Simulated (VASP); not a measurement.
## TePb2S: single point with LDA

Crystal: TePb2S.

```xyz
4
Lattice="2.1614 1.2479 7.0397 -2.1614 1.2479 7.0397 0.0000 -2.4957 7.0397" Properties=species:S:1:pos:R:3 pbc="T T T"
Te    0.0000    0.0000   10.5953
Pb    0.0000    0.0765   15.6516
Pb    0.0000   -0.0765    5.4654
S     0.0000    0.0000   -0.1295
```

This cell differs from its parent crystal: atoms displaced along several vibrational modes.

```
Program             : VASP 6.6.1
Task                : single point
Functional          : LDA
Potentials or basis : VASP PAW LDA potentials, release 64 (Te, Pb_d, S)
Cutoff              : 500 eV
k mesh              : 9 × 9 × 9
Occupations         : gaussian, width 0.05 eV
Spin                : no spin polarisation
```

```yaml
Pressure: 0.3 GPa
Largest_force: 0.486 eV/Å
Band_gap_on_the_k_mesh: 0.51 eV (least direct gap 0.52 eV)
```

Forces on the atoms (eV/Å):
```
Te   0.000 -0.009 -0.486
Pb   0.000 -0.165  0.035
Pb   0.000  0.239  0.003
S    0.000 -0.065  0.448
```

Stress tensor (GPa, compression positive):
```
0.42 0.00 0.00
0.00 0.15 0.04
0.00 0.04 0.19
```

Levels at points of the mesh, in eV from the valence-band top:
```csv
k point,band 16,band 17,band 18,band 19,band 20,band 21,band 22,band 23,band 24,band 25
"(0.00, 0.00, 0.00)",-2.21,-1.86,-0.97,-0.76,0.00,0.52,1.36,1.44,4.63,4.63
```

Wall time 13 min on 1 thread of Intel(R) Xeon(R) 6975P-C (Granite Rapids) (shared host), peak memory 0.72 GiB.

Caveat: the cell differs from its parent crystal (atoms displaced along several vibrational modes); spin-orbit coupling is left out, which moves the levels of the heavy elements. A k mesh can miss the band edges.
